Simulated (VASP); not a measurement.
# Cr in VASP: further runs

Runs on Cr. Level: PBEsol. Tasks: single point.

All numbers are computed with VASP 6.6.1; they aren't measurements. Logs are shortened: lines on timing, memory, paths and dates and some standing lists are left out, and cuts for length are marked.

## 1. The cell of the first run

The cell holds a slab with vacuum, 6 atoms: a = 2.530 Å, b = 2.530 Å, c = 25.329 Å, α = 90.00°, β = 90.00°, γ = 120.00°.

## 2. Single point, PBEsol

The input, INCAR:

```
PREC     = Accurate       # precision mode
ENCUT    = 520            # plane-wave cutoff, eV
EDIFF    = 1E-6           # SCF threshold, eV
ISMEAR   = 0              # smearing method
SIGMA    = 0.1            # smearing width, eV
LREAL    = False          # projectors in reciprocal space
LASPH    = True           # aspherical terms in the spheres
NELM     = 60             # most SCF steps
ALGO     = Fast           # electronic algorithm
ISIF     = 2              # what is computed and relaxed
LWAVE    = False          # write WAVECAR
LCHARG   = True           # write CHGCAR
LDIPOL   = True         
IDIPOL   = 3            
DIPOL    = 0.5 0.5 0.500
GGA      = PS             # functional
LELF     = True           # ELF
LVHAR    = True         
LVACPOTAV= True         
NBANDS   = 45             # bands
```

The input, KPOINTS:

```
regular mesh
0
Gamma
  15 15 1
```

The input, POSCAR:

```
Cr
1.0
    2.5301037415      0.0000000000      0.0000000000
   -1.2650518707      2.1911341143      0.0000000000
    0.0000000000      0.0000000000     25.3291052715
Cr
6
Direct
    0.6666666667      0.3333333333      0.2961020502
    0.3333333333      0.6666666667      0.3776612301
    0.0000000000      0.0000000000      0.4592204100
    0.6666666667      0.3333333333      0.5407795900
    0.3333333333      0.6666666667      0.6223387699
    0.0000000000      0.0000000000      0.7038979498
```

Potentials or basis: VASP PAW PBE potentials, release 64 (Cr_pv).

Started as:

```console
$ cat potpaw_PBE.64/Cr_pv/POTCAR > POTCAR
$ mpirun -np 1 vasp_std > vasp.out
```

OUTCAR:

```text
PREC = Accurate
   ENCUT = 520
   EDIFF = 1E-6
   ISMEAR = 0
   LREAL = False
   LASPH = True
   NELM = 60
   ISIF = 2
   GGA = PS

 ion  position               nearest neighbor table
   1  0.667  0.333  0.296-   2 2.53   2 2.53   2 2.53
   2  0.333  0.667  0.378-   1 2.53   3 2.53   1 2.53   3 2.53   3 2.53   1 2.53
   3  0.000  0.000  0.459-   2 2.53   2 2.53   2 2.53   4 2.53   4 2.53   4 2.53
   4  0.667  0.333  0.541-   5 2.53   5 2.53   5 2.53   3 2.53   3 2.53   3 2.53
   5  0.333  0.667  0.622-   4 2.53   6 2.53   4 2.53   6 2.53   6 2.53   4 2.53
   6  0.000  0.000  0.704-   5 2.53   5 2.53   5 2.53

  LATTYP: Found a hexagonal cell.
 ALAT       =     2.5301037415
 C/A-ratio  =    10.0110935595

  Lattice vectors:

 A1 = (   2.5301037415,   0.0000000000,   0.0000000000)
 A2 = (  -1.2650518707,   2.1911341143,   0.0000000000)
 A3 = (   0.0000000000,   0.0000000000,  25.3291052715)

Analysis of symmetry for initial positions (statically):
=====================================================================
 Subroutine PRICEL returns:
 Original cell was already a primitive cell.

 Routine SETGRP: Setting up the symmetry group for a
 hexagonal supercell.

 Subroutine GETGRP returns: Found 12 space group operations
 (whereof  6 operations were pure point group operations)
 out of a pool of 24 trial point group operations.

The static configuration has the point symmetry C_3v.
 The point group associated with its full space group is D_3d.

Analysis of symmetry for dynamics (positions and initial velocities):
=====================================================================
 Subroutine PRICEL returns:
 Original cell was already a primitive cell.

 Routine SETGRP: Setting up the symmetry group for a
 hexagonal supercell.

 Subroutine GETGRP returns: Found 12 space group operations
 (whereof  6 operations were pure point group operations)
 out of a pool of 24 trial point group operations.

The dynamic configuration has the point symmetry C_3v.
 The point group associated with its full space group is D_3d.

 Subroutine INISYM returns: Found 12 space group operations
 (whereof  6 operations are pure point group operations),
 and found     1 'primitive' translations

----------------------------------------------------------------------------------------

                                     Primitive cell

  volume of cell :     140.4194

  direct lattice vectors                    reciprocal lattice vectors
     2.530103742  0.000000000  0.000000000     0.395240710  0.228192331  0.000000000
    -1.265051871  2.191134114  0.000000000     0.000000000  0.456384661  0.000000000
     0.000000000  0.000000000 25.329105272     0.000000000  0.000000000  0.039480273

  length of vectors
     2.530103742  2.530103741 25.329105272     0.456384661  0.456384661  0.039480273

  position of ions in fractional coordinates (direct lattice)
     0.666666667  0.333333333  0.296102050
     0.333333333  0.666666667  0.377661230
     0.000000000  0.000000000  0.459220410
     0.666666667  0.333333333  0.540779590
     0.333333333  0.666666667  0.622338770
     0.000000000  0.000000000  0.703897950

  ion indices of the primitive-cell ions
   primitive index   ion index
                 1           1
                 2           2
                 3           3
                 4           4
                 5           5
                 6           6

----------------------------------------------------------------------------------------

 KPOINTS: regular mesh

Automatic generation of k-mesh.
 Grid dimensions read from file:
 generate k-points for:   15   15    1

 Generating k-lattice:

  Cartesian coordinates                     Fractional coordinates (reciprocal lattice)
     0.026349381  0.015212822  0.000000000     0.066666667  0.000000000  0.000000000
     0.000000000  0.030425644  0.000000000     0.000000000  0.066666667  0.000000000
     0.000000000  0.000000000  0.039480273     0.000000000  0.000000000  1.000000000

  Length of vectors
     0.030425644  0.030425644  0.039480273

  Shift w.r.t. Gamma in fractional coordinates (k-lattice)
     0.000000000  0.000000000  0.000000000

 Subroutine IBZKPT returns following result:
 ===========================================

 Found     27 irreducible k-points:

 Following reciprocal coordinates:
            Coordinates               Weight
  0.000000  0.000000  0.000000      1.000000
  0.066667 -0.000000  0.000000      6.000000
  0.133333 -0.000000  0.000000      6.000000
  0.200000 -0.000000  0.000000      6.000000
  0.266667 -0.000000  0.000000      6.000000
  0.333333 -0.000000  0.000000      6.000000
[... 16 lines left out ...]
  0.333333  0.200000  0.000000     12.000000
  0.400000  0.200000  0.000000      6.000000
 [... further k-points ...]
   k-points           NKPTS =     27   k-points in BZ     NKDIM =     27   number of bands    NBANDS=     45
   number of dos      NEDOS =    301   number of ions     NIONS =      6
   total plane-waves  NPLWV =  76800
   dimension x,y,z NGX =    20 NGY =   20 NGZ =  192
   dimension x,y,z NGXF=    40 NGYF=   40 NGZF=  384
   ions per type =               6
   NGX,Y,Z   is equivalent  to a cutoff of  13.14, 13.14, 12.60 a.u.
   NGXF,Y,Z  is equivalent  to a cutoff of  26.28, 26.28, 25.20 a.u.
 SYSTEM =  unknown system
   PREC   = accura    normal or accurate (medium, high low for compatibility)
   ISTART =      0    job   : 0-new  1-cont  2-samecut
   ICHARG =      2    charge: 1-file 2-atom 10-const
   ISPIN  =      1    spin polarized calculation?
   LNONCOLLINEAR =      F non collinear calculations
   LSORBIT =      F    spin-orbit coupling
   LASPH  =      T    aspherical Exc in radial PAW
   ENCUT  =  520.0 eV  38.22 Ry    6.18 a.u.   4.70  4.70 47.10*2*pi/ulx,y,z
   NELM   =     60;   NELMIN=  2; NELMDL= -5     # of ELM steps
   EDIFF  = 0.1E-05   stopping-criterion for ELM
   LREAL  =      F    real-space projection
   EDIFFG = 0.1E-04   stopping-criterion for IOM
   NSW    =      0    number of steps for IOM
   IBRION =     -1    ionic relax: 0-MD 1-quasi-New 2-CG
   NFREE  =      0    steps in history (QN), initial steepest desc. (CG)
   ISIF   =      2    stress and relaxation
   ISYM   =      2    0-nonsym 1-usesym 2-fastsym
   POTIM  = 0.5000    time-step for ionic-motion
   TEBEG  =    0.0;   TEEND  =   0.0 temperature during run
   PSTRESS=    0.0 pullay stress
   NELECT =      72.0000    total number of electrons
   NUPDOWN=      -1.0000    fix difference up-down
   EMIN   =  10.00;   EMAX   =-10.00  energy-range for DOS
   EFERMI =   0.00;   METHOD = LEGACY
   ISMEAR =     0;   SIGMA  =   0.10  broadening in eV -4-tet -1-fermi 0-gaus
   EFERMI_NEDOS =   21; number of points for ismear=-14 and -15
   IALGO  =     68    algorithm
   IMIX   =      4    mixing-type and parameters
     AMIX     =   0.40;   BMIX     =  1.00
     AMIX_MAG =   1.60;   BMIX_MAG =  1.00
  volume/ion in A,a.u.               =      23.40       157.93
  Fermi-wavevector in a.u.,A,eV,Ry     =   1.310318  2.476141 23.360286  1.716933
  Thomas-Fermi vector in A             =   2.440856
   LORBIT       =      0    0 simple, 1 ext, 2 COOP (PROOUT), +10 PAW based schemes
   GGA     = PS    functional components
   LHFCALC =     F    Hartree Fock is set to
   AEXX    =    0.0000 exact exchange contribution
   IVDW    =     0    specifies the selected vdW correction
   LEPSILON=     F    determine dielectric tensor
   LRPA    =     F    only Hartree local field effects (RPA)
 non-spin polarized calculation
 RMM-DIIS sequential band-by-band and
 Gauss-broadening in eV      SIGMA  =   0.10
  energy-cutoff  :      520.00
  volume of cell :      140.42
 maximum number of plane-waves:      3803
 NGX is ok and might be reduce to    20
   NGX =  9   NGY =  9   NGZ = 95

 number of electron      72.0000007 magnetization

 dipolmoment           0.000000      0.000000      0.000005 electrons x Angstroem

 Free energy of the ion-electron system (eV)
  ---------------------------------------------------
  ext. energy  EPLUGINS =         0.00000000
  ---------------------------------------------------
  free energy    TOTEN  =       -56.89536310 eV

  energy without entropy =      -56.83065810  energy(sigma->0) =      -56.86301060

 E-fermi :   2.7358     XC(G=0):  -7.6269

 val. band max:        2.7293981585   @ k =   0.2000  -0.0000   0.0000
 cond. band min:       2.7557186745   @ k =   0.1333  -0.0000   0.0000
 fundamental gap:      0.0263205159
 Fermi energy:         2.7358098862

 k-point     1 :       0.0000    0.0000    0.0000
  band No.  band energies     occupation
      1     -40.3266      2.00000
      2     -40.2200      2.00000
      3     -40.0164      2.00000
      4     -39.8061      2.00000
      5     -39.6226      2.00000
      6     -39.5326      2.00000
[... 37 lines left out ...]
     44       4.0947      0.00000
     45       4.0973      0.00000

 k-point     2 :       0.0667   -0.0000    0.0000
  band No.  band energies     occupation
      1     -40.3141      2.00000
      2     -40.2113      2.00000
      3     -40.0141      2.00000
      4     -39.8109      2.00000
      5     -39.6323      2.00000
      6     -39.5629      2.00000
[... 37 lines left out ...]
     44       3.8785      0.00000
     45       3.8827      0.00000

 k-point     3 :       0.1333   -0.0000    0.0000
  band No.  band energies     occupation
      1     -40.2780      2.00000
      2     -40.1874      2.00000
      3     -40.0110      2.00000
      4     -39.8333      2.00000
      5     -39.6763      2.00000
      6     -39.6432      2.00000
[... 37 lines left out ...]
     44       3.6625      0.00000
     45       3.6848      0.00000

 k-point     4 :       0.2000   -0.0000    0.0000
  band No.  band energies     occupation
      1     -40.2244      2.00000
      2     -40.1551      2.00000
      3     -40.0223      2.00000
      4     -39.8998      2.00000
      5     -39.7830      2.00000
      6     -39.7486      2.00000
[... 901 lines left out ...]
     44       4.3284      0.00000
     45       4.9660      0.00000

 k-point    23 :       0.3333    0.2000    0.0000
  band No.  band energies     occupation
      1     -40.2422      2.00000
      2     -40.2079      2.00000
      3     -40.1655      2.00000
      4     -40.1527      2.00000
      5     -40.0720      2.00000
      6     -40.0542      2.00000
[... 37 lines left out ...]
     44       4.5327      0.00000
     45       5.0146      0.00000

 k-point    24 :       0.4000    0.2000    0.0000
  band No.  band energies     occupation
      1     -40.2599      2.00000
      2     -40.2203      2.00000
      3     -40.1718      2.00000
      4     -40.1613      2.00000
      5     -40.0808      2.00000
      6     -40.0723      2.00000
[... 37 lines left out ...]
     44       4.6710      0.00000
     45       5.1196      0.00000

 [... further k-points ...]
[... 5 lines left out ...]
  --------------------------------------------------------------------------------------
  -------------------------------------------------------------------------------------
  Total       -4.4453174     -4.4453174      0.0317852     -0.0000000      0.0000000      0.0000000
  in kB      -50.7208142    -50.7208142      0.3626674     -0.0000000      0.0000000      0.0000000
  external PRESSURE =     -33.6929870 kB  Pullay stress =       0.0000000 kB

 VOLUME and BASIS-vectors are now :
 -----------------------------------------------------------------------------
  energy-cutoff  :      520.00
  volume of cell :      140.42
      direct lattice vectors                 reciprocal lattice vectors
     2.530103742  0.000000000  0.000000000     0.395240710  0.228192331  0.000000000
    -1.265051871  2.191134114  0.000000000     0.000000000  0.456384661  0.000000000
     0.000000000  0.000000000 25.329105272     0.000000000  0.000000000  0.039480273

 POSITION                                       TOTAL-FORCE (eV/Angst)
 -----------------------------------------------------------------------------------
      1.26505      0.73038      7.50000        -0.000000     -0.000000     -0.119289
     -0.00000      1.46076      9.56582        -0.000000     -0.000000      0.146257
      0.00000      0.00000     11.63164        -0.000000      0.000000      0.122567
      1.26505      0.73038     13.69746         0.000000      0.000000     -0.122567
     -0.00000      1.46076     15.76328         0.000000      0.000000     -0.146257
      0.00000      0.00000     17.82911         0.000000      0.000000      0.119289
 -----------------------------------------------------------------------------------
    total drift:                               -0.000000      0.000001      0.000933

  FREE ENERGIE OF THE ION-ELECTRON SYSTEM (eV)
  ---------------------------------------------------
  free  energy   TOTEN  =       -56.8953631018 eV

  energy  without entropy=      -56.8306580987  energy(sigma->0) =      -56.86301060

 vacuum level on the upper side and lower side of the slab         7.846         7.846
```

Wall time 5.8 min (1 thread of Intel Xeon Platinum 8375C at 2.90GHz (Ice Lake), shared host); peak memory 0.31 GiB.

Results:

```
Free energy            : -56.8954 eV
Largest force          : 0.146 eV/Å
Band gap on the k mesh : zero (band 36 reaches 3.39 eV, above the bottom of band 37 at 2.14 eV)
```

Forces in eV/Å, atoms in the order of the input:
```
Cr   0.000  0.000 -0.119
Cr   0.000  0.000  0.146
Cr   0.000  0.000  0.123
Cr   0.000  0.000 -0.123
Cr   0.000  0.000 -0.146
Cr   0.000  0.000  0.119
```

Caveat: the PAW data sets were made with another functional, which shifts forces and pressure a little; the run has no spin polarisation.

(Part 1 of 2 ends here.)
